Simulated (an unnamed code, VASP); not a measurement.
## One calculation of MnHg, two programs

File INCAR:

```
SYSTEM = MnHg
PREC = Accurate ; ENCUT = 680
EDIFF = 1E-6 ; ISMEAR = -1
SIGMA = 0.036 ; LREAL = .FALSE.
LASPH = .TRUE. ; NELM = 200
ALGO = Normal ; ISIF = 2
LWAVE = .FALSE. ; LCHARG = .TRUE.
ISPIN = 2 ; MAGMOM = 4.13 0
LORBIT = 11 ; LMAXMIX = 4
LDAU = .TRUE. ; LDAUTYPE = 2
LDAUL = -1 2 ; LDAUU = 0 8
LDAUJ = 0 0 ; LDAUPRINT = 1
GGA = PE ; IVDW = 12
LELF = .TRUE. ; LVHAR = .TRUE.
NBANDS = 28 ; GGA_COMPAT = .FALSE.
```

Contents of KPOINTS:

```
Automatic mesh
0
G
  4 4 4
  0 0 0
```

Contents of POSCAR:

```
MnHg
1.0
    3.3150000000      0.0000000000      0.0000000000
    0.0000000000      3.3150000000      0.0000000000
    0.0000000000      0.0000000000      3.3150000000
Mn Hg
1 1
Direct
    0.5000000000      0.5000000000      0.5000000000
    0.0000000000      0.0000000000      0.0000000000
```

Input for the unnamed code:

```yaml
crystal:
  lattice:
    - [3.315, 0.0, 0.0]
    - [0.0, 3.315, 0.0]
    - [0.0, 0.0, 3.315]
  atoms:
    - { symbol: Mn, position: [0.5, 0.5, 0.5], spin: 4.13 }
    - { symbol: Hg, position: [0.0, 0.0, 0.0] }
basis: {}
kpoints:
  mp_grid: { grid: [4, 4, 4] }
hamiltonian:
  xc: pbe
  hubbard: { sites: [{ species: Hg, l: d, u_eff: 8.0 }] }
  dispersion: d3bj
  pseudopotentials: { kind: paw, source: dft }
scf:
  occupations: { method: fermi_dirac, width: 0.036 }
  lower_state_search: "off"
output:
  forces: true
  stress: true
  eigenvalues: true
  populations: true
magnetization:
  spin_polarized: true
```

Alike in both runs: task single point; functional PBE; dispersion D3(BJ); k mesh 4 × 4 × 4; occupations fermi-dirac, width 0.036 eV; collinear spin; Hubbard terms Hg d U = 8.0 eV.

```csv
,VASP,unnamed code
version,VASP 6.6.1,unnamed code
potentials or method,"VASP PAW PBE potentials, release 64 (Mn_sv, Hg_sv_GW)","scalar-relativistic, plane waves"
plane-wave cutoff (eV),680,720
valence electrons in the cell,35,35
```

```tsv
	VASP	unnamed code	unnamed code less VASP
gap on the k mesh at the Fermi level (eV)	none	none	-
pressure (GPa)	-3.4	-2.1	+1.29
net moment per atom (μB)	1.86	1.86	0.000
size of the moment on the site where the two differ most (μB)	3.54	3.76	+0.227
```

Site moments also hang on the region over which each program counts them. The programs project onto different local orbitals, so the same U acts differently, and such runs can settle in different states. A gap of «none» marks a metal or a gap that the smearing closes. The unnamed code's warnings: filled band counts differ across k points.

The k mesh is coarse, so the values compare programs but aren't converged. Neither program's run includes spin-orbit coupling.

Cost of the runs:

- unnamed code: 9.8 s of wall time on 1 thread (processor not recorded), started by `dft run input.yaml --threads 1 --pin off --max-ram 1331MiB --backend cpu --events-out ev --progress --plain --runs-dir out`.

Each time is that of a single run on a shared host, so it is rough. A run may also have computed things that aren't shown. The unnamed code was a development build. These times show the scale of the cost.
